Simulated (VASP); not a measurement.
# W (P6_3/mmc) in VASP: single point with PBEsol

Aim: the single point of W with PBEsol.

Everything below comes from runs of VASP 6.6.1. Logs are shortened: lines on timing, memory, paths and dates and some standing lists are left out, and cuts for length are marked.

## (1) The cell of the first run

The structure is hexagonal, space group P6_3/mmc (No. 194). Conventional cell: a = 2.752 Å, b = 2.752 Å, c = 4.893 Å, α = 90.00°, β = 90.00°, γ = 120.00°. W (site symmetry -6m2) has 12 W at 2.75 to 2.92 Å within 3.6 Å.

This isn't the form of W at room conditions, which is bcc.

## (2) Single point, PBEsol

File INCAR:

```
PREC = Accurate
ENCUT = 500
EDIFF = 1E-6
ISMEAR = 1
SIGMA = 0.1
LREAL = False
LASPH = True
NELM = 120
ALGO = Normal
ISIF = 2
LWAVE = False
LCHARG = False
GGA = PS
NBANDS = 21
GGA_COMPAT = False
```

File KPOINTS:

```
regular mesh
0
Gamma
  18 18 9
```

File POSCAR:

```
W
1.0
    2.7515589503      0.0000000000      0.0000000000
   -1.3757794751      2.3829199509      0.0000000000
    0.0000000000      0.0000000000      4.8931112135
W
2
Direct
    0.3333333333      0.6666666667      0.2500000000
    0.6666666667      0.3333333333      0.7500000000
```

Potentials or basis: VASP PAW PBE potentials, release 64 (W_sv).

On the command line:

```sh
cat potpaw_PBE.64/W_sv/POTCAR > POTCAR
mpirun -np 1 vasp_std > vasp.out
```

OUTCAR:

```text
PREC = Accurate
   ENCUT = 500
   EDIFF = 1E-6
   ISMEAR = 1
   LREAL = False
   LASPH = True
   NELM = 120
   ISIF = 2
   GGA = PS

 ion  position               nearest neighbor table
   1  0.333  0.667  0.250-   2 2.92   2 2.92   2 2.92   2 2.92   2 2.92   2 2.92
   2  0.667  0.333  0.750-   1 2.92   1 2.92   1 2.92   1 2.92   1 2.92   1 2.92

  LATTYP: Found a hexagonal cell.
 ALAT       =     2.7515589503
 C/A-ratio  =     1.7783050634

  Lattice vectors:

 A1 = (   2.7515589503,   0.0000000000,   0.0000000000)
 A2 = (  -1.3757794751,   2.3829199509,   0.0000000000)
 A3 = (   0.0000000000,   0.0000000000,   4.8931112135)

Analysis of symmetry for initial positions (statically):
=====================================================================
 Subroutine PRICEL returns:
 Original cell was already a primitive cell.

 Routine SETGRP: Setting up the symmetry group for a
 hexagonal supercell.

 Subroutine GETGRP returns: Found 24 space group operations
 (whereof 12 operations were pure point group operations)
 out of a pool of 24 trial point group operations.

The static configuration has the point symmetry D_3d.
 The point group associated with its full space group is D_6h.

Analysis of symmetry for dynamics (positions and initial velocities):
=====================================================================
 Subroutine PRICEL returns:
 Original cell was already a primitive cell.

 Routine SETGRP: Setting up the symmetry group for a
 hexagonal supercell.

 Subroutine GETGRP returns: Found 24 space group operations
 (whereof 12 operations were pure point group operations)
 out of a pool of 24 trial point group operations.

The dynamic configuration has the point symmetry D_3d.
 The point group associated with its full space group is D_6h.

 Subroutine INISYM returns: Found 24 space group operations
 (whereof 12 operations are pure point group operations),
 and found     1 'primitive' translations

----------------------------------------------------------------------------------------

                                     Primitive cell

  volume of cell :      32.0829

  direct lattice vectors                    reciprocal lattice vectors
     2.751558950  0.000000000  0.000000000     0.363430338  0.209826604  0.000000000
    -1.375779475  2.382919951  0.000000000     0.000000000  0.419653207  0.000000000
     0.000000000  0.000000000  4.893111214     0.000000000  0.000000000  0.204368950

[... 75 lines left out ...]
   ISTART =      0    job   : 0-new  1-cont  2-samecut
   ICHARG =      2    charge: 1-file 2-atom 10-const
   ISPIN  =      1    spin polarized calculation?
   LNONCOLLINEAR =      F non collinear calculations
   LSORBIT =      F    spin-orbit coupling
   LASPH  =      T    aspherical Exc in radial PAW
   ENCUT  =  500.0 eV  36.75 Ry    6.06 a.u.   5.02  5.02  8.92*2*pi/ulx,y,z
   NELM   =    120;   NELMIN=  2; NELMDL= -5     # of ELM steps
   EDIFF  = 0.1E-05   stopping-criterion for ELM
   LREAL  =      F    real-space projection
   EDIFFG = 0.1E-04   stopping-criterion for IOM
   NSW    =      0    number of steps for IOM
   IBRION =     -1    ionic relax: 0-MD 1-quasi-New 2-CG
   NFREE  =      0    steps in history (QN), initial steepest desc. (CG)
   ISIF   =      2    stress and relaxation
   ISYM   =      2    0-nonsym 1-usesym 2-fastsym
   POTIM  = 0.5000    time-step for ionic-motion
   TEBEG  =    0.0;   TEEND  =   0.0 temperature during run
   PSTRESS=    0.0 pullay stress
   NELECT =      28.0000    total number of electrons
   NUPDOWN=      -1.0000    fix difference up-down
   EMIN   =  10.00;   EMAX   =-10.00  energy-range for DOS
   EFERMI =   0.00;   METHOD = LEGACY
   ISMEAR =     1;   SIGMA  =   0.10  broadening in eV -4-tet -1-fermi 0-gaus
   EFERMI_NEDOS =   21; number of points for ismear=-14 and -15
   IALGO  =     38    algorithm
   IMIX   =      4    mixing-type and parameters
     AMIX     =   0.40;   BMIX     =  1.00
     AMIX_MAG =   1.60;   BMIX_MAG =  1.00
  volume/ion in A,a.u.               =      16.04       108.25
  Fermi-wavevector in a.u.,A,eV,Ry     =   1.564479  2.956437 33.301543  2.447594
  Thomas-Fermi vector in A             =   2.667097
   LORBIT       =      0    0 simple, 1 ext, 2 COOP (PROOUT), +10 PAW based schemes
   GGA     = PS    functional components
   LHFCALC =     F    Hartree Fock is set to
   AEXX    =    0.0000 exact exchange contribution
   IVDW    =     0    specifies the selected vdW correction
   LEPSILON=     F    determine dielectric tensor
   LRPA    =     F    only Hartree local field effects (RPA)
 non-spin polarized calculation
 Methfessel and Paxton  Order N= 1 SIGMA  =   0.10
  energy-cutoff  :      500.00
  volume of cell :       32.08
 maximum number of plane-waves:       840
 NGX is ok and might be reduce to    20

 number of electron      28.0000005 magnetization

 Free energy of the ion-electron system (eV)
  ---------------------------------------------------
  ext. energy  EPLUGINS =         0.00000000
  ---------------------------------------------------
  free energy    TOTEN  =       -26.58338976 eV

  energy without entropy =      -26.58350628  energy(sigma->0) =      -26.58342860

 E-fermi :  10.7257     XC(G=0): -13.6764

 val. band max:       10.7197773315   @ k =   0.3333   0.0000   0.3333
 cond. band min:      10.7294719876   @ k =   0.2222   0.1667   0.2222
 fundamental gap:      0.0096946562
 Fermi energy:        10.7256954897

 k-point     1 :       0.0000    0.0000    0.0000
  band No.  band energies     occupation
      1     -62.9584      2.00000
      2     -62.8779      2.00000
      3     -27.7373      2.00000
      4     -26.7358      2.00000
      5     -26.5447      2.00000
      6     -26.5447      2.00000
[... 565 lines left out ...]
     20      20.0817      0.00000
     21      20.9516      0.00000

 [... further k-points ...]
[... 5 lines left out ...]
  --------------------------------------------------------------------------------------
  -------------------------------------------------------------------------------------
  Total        0.1355830      0.1355830      0.0875617      0.0000000     -0.0000000      0.0000000
  in kB        6.7708386      6.7708386      4.3727190      0.0000000     -0.0000000      0.0000000
  external PRESSURE =       5.9714654 kB  Pullay stress =       0.0000000 kB

 VOLUME and BASIS-vectors are now :
 -----------------------------------------------------------------------------
  energy-cutoff  :      500.00
  volume of cell :       32.08
      direct lattice vectors                 reciprocal lattice vectors
     2.751558950  0.000000000  0.000000000     0.363430338  0.209826604  0.000000000
    -1.375779475  2.382919951  0.000000000     0.000000000  0.419653207  0.000000000
     0.000000000  0.000000000  4.893111214     0.000000000  0.000000000  0.204368950

 POSITION                                       TOTAL-FORCE (eV/Angst)
 -----------------------------------------------------------------------------------
     -0.00000      1.58861      1.22328        -0.000000     -0.000000      0.000000
      1.37578      0.79431      3.66983         0.000000      0.000000      0.000000
 -----------------------------------------------------------------------------------
    total drift:                                0.000000     -0.000000      0.000000

  FREE ENERGIE OF THE ION-ELECTRON SYSTEM (eV)
  ---------------------------------------------------
  free  energy   TOTEN  =       -26.5833897587 eV

  energy  without entropy=      -26.5835062757  energy(sigma->0) =      -26.58342860
```

OSZICAR:

```text
N       E                     dE             d eps       ncg     rms          rms(c)
DAV:   1     0.285909868070E+03    0.28591E+03   -0.16930E+04  7786   0.153E+03
DAV:   2    -0.186451542833E+02   -0.30456E+03   -0.29726E+03  8386   0.458E+02
DAV:   3    -0.278154718560E+02   -0.91703E+01   -0.89939E+01  8875   0.805E+01
DAV:   4    -0.279019442278E+02   -0.86472E-01   -0.86398E-01  8305   0.828E+00
DAV:   5    -0.279028325330E+02   -0.88831E-03   -0.88829E-03  8790   0.854E-01    0.294E+01
DAV:   6    -0.268637330033E+02    0.10391E+01   -0.12459E+00  8414   0.106E+01    0.117E+01
DAV:   7    -0.265936608083E+02    0.27007E+00   -0.65637E-01  8733   0.694E+00    0.658E-01
DAV:   8    -0.265835798439E+02    0.10081E-01   -0.12981E-02  8000   0.115E+00    0.112E-01
DAV:   9    -0.265833829996E+02    0.19684E-03   -0.37293E-04  9940   0.157E-01    0.572E-02
DAV:  10    -0.265833895922E+02   -0.65925E-05   -0.16912E-05  8223   0.371E-02    0.691E-03
DAV:  11    -0.265833897587E+02   -0.16651E-06   -0.32738E-06  7052   0.157E-02
   1 F= -.26583390E+02 E0= -.26583429E+02  d E =0.116517E-03
```

stdout:

```text
POSCAR found type information on POSCAR W
 POSCAR found :  1 types and       2 ions
 scaLAPACK will be used
 -----------------------------------------------------------------------------
|                                                                             |
|                                                                             |
|     You enforced a specific xc type in the INCAR file but a different       |
|     I HOPE YOU KNOW WHAT YOU ARE DOING!                                     |
|                                                                             |
 -----------------------------------------------------------------------------

 LDA part: xc-table for (Slater+PW92), standard interpolation
 POSCAR, INCAR and KPOINTS ok, starting setup
 FFT: planning ... GRIDC
 FFT: planning ... GRID_SOFT
 FFT: planning ... GRID
 WAVECAR not read
 entering main loop
```

Run time: 68 s. Hardware: 1 thread of Intel Xeon 8481C, shared host; peak memory 0.21 GiB.

What came out:

| Item | Value |
| --- | --- |
| Free energy | -26.5834 eV |
| Pressure | 0.6 GPa |
| Band gap on the k mesh | zero (bands 14 and 15 overlap by 1.77 eV) |

Stress tensor (GPa, compression positive):
```
0.68 0.00 0.00
0.00 0.68 0.00
0.00 0.00 0.44
```

Caveat: the PAW data sets were made with another functional, which shifts forces and pressure a little; spin-orbit coupling is left out, which moves the levels of the heavy elements.
